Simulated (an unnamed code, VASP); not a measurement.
## Ca2Cu5 in VASP and in the unnamed code

```
Ca Cu
1.0
     0.00000    4.02163    4.02163
     4.02163    0.00000    4.02163
     4.02163    4.02163    0.00000
Ca Cu
2 5
Direct
  0.25000 0.25000 0.25000
  0.75000 0.75000 0.75000
  0.40325 0.40325 0.40325
  0.40325 0.40325 0.79024
  0.40325 0.79024 0.40325
  0.79024 0.40325 0.40325
  0.00000 0.00000 0.00000
```

Alike in both runs: task relaxation of cell and atoms; functional PBE; k mesh 4 × 4 × 4; occupations gaussian, width 0.1 eV; no spin polarisation.

|  | VASP | unnamed code |
| --- | --- | --- |
| version | VASP 6.6.1 | unnamed code |
| potentials or method | VASP PAW PBE potentials, release 64 (Ca_sv, Cu), cutoff 600 eV | scalar-relativistic, plane waves, PAW |
| valence electrons in the cell | 75 | 115 |

The unnamed code gave:

- gap on the k mesh at the Fermi level, each at its own relaxed structure (eV): none
- relaxed volume (Å³/atom): 25.73
- relaxed length of the cell vector where the two differ most in proportion (Å): 6.339

Task: Which values does VASP return?

Result: gap on the k mesh at the Fermi level, each at its own relaxed structure (eV): none; relaxed volume (Å³/atom): 25.74; relaxed length of the cell vector where the two differ most in proportion (Å): 6.340.

A gap of «none» marks a metal or a gap that the smearing closes. VASP's potentials hold 75 valence electrons a cell and the unnamed code's 115, so a difference there can come from the potentials and not from the codes.

Noted on VASP's run: the volume moved by over 15 %.

How long it took:

- unnamed code: 60 s of wall time on 1 thread of an Intel Xeon at 2.7 GHz, started by `dft run input.yaml --threads 1 --pin off --max-ram 2560MiB --backend cpu --events-out ev --progress --plain --runs-dir out`.

Each time is that of a single run on a host shared with other jobs, which can slow it. The unnamed code's time covers its whole relaxation, of 8 steps. The unnamed code was a development build. These times show the scale of the cost.
